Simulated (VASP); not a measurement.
Wanted: the native input for a VASP 6.6.1 run.

```
Task                   : single point
Functional             : PBE
Potentials or basis    : VASP PAW PBE potentials, release 64 (Tl_d, Pt, N)
Cutoff                 : 600 eV
k mesh                 : 3 × 3 × 2
Occupations            : gaussian, width 0.15 eV
Spin                   : no spin polarisation
Dipole correction      : no
Further INCAR settings : ALGO = Normal; EDIFF = 1e-06; NBANDS = 37
```

The structure of TlPtN lies in POSCAR:

```
TlPtN
1.0
    3.8414332700      0.0000000000      0.0000000000
    0.0000000000      3.8414332700      0.0000000000
    0.0000000000      0.0000000000      7.7307743689
Tl Pt N
2 2 2
Direct
    0.5000000000      0.0000000000      0.1615496795
    0.0000000000      0.5000000000      0.8384503205
    0.5000000000      0.0000000000      0.5013239109
    0.0000000000      0.5000000000      0.4986760891
    0.0000000000      0.0000000000      0.0000000000
    0.5000000000      0.5000000000      0.0000000000
```

The cell was generated, and may not be a known phase.

These files were run (other wordings do the same):

INCAR

```
ALGO = Normal
EDIFF = 1E-6
ENCUT = 600
GGA = PE
GGA_COMPAT = F
ISIF = 2
ISMEAR = 0
LASPH = T
LCHARG = F
LREAL = F
LWAVE = F
NBANDS = 37
NELM = 120
PREC = Accurate
SIGMA = 0.15
```

KPOINTS

```
k-points
0
Gamma
  3 3 2
```

Potentials or basis: VASP PAW PBE potentials, release 64 (Tl_d, Pt, N).

Launch:

```console
$ cat potpaw_PBE.64/Tl_d/POTCAR potpaw_PBE.64/Pt/POTCAR potpaw_PBE.64/N/POTCAR > POTCAR
$ mpirun -np 1 vasp_std > vasp.out
```

It gave:

```json
{
  "Pressure": "-0.1 GPa",
  "Largest force": "0.038 eV/Å",
  "Band gap on the k mesh": "zero (bands 28 and 29 overlap by 0.86 eV)"
}
```

Caveat: the k points lie up to 0.55 Å⁻¹ apart, too coarse for converged energies and pressures of a metal; spin-orbit coupling is left out, which moves the levels of the heavy elements.

Wall time 41 s on 1 thread of Intel Xeon 8481C, on a shared host, peak memory 0.25 GiB.
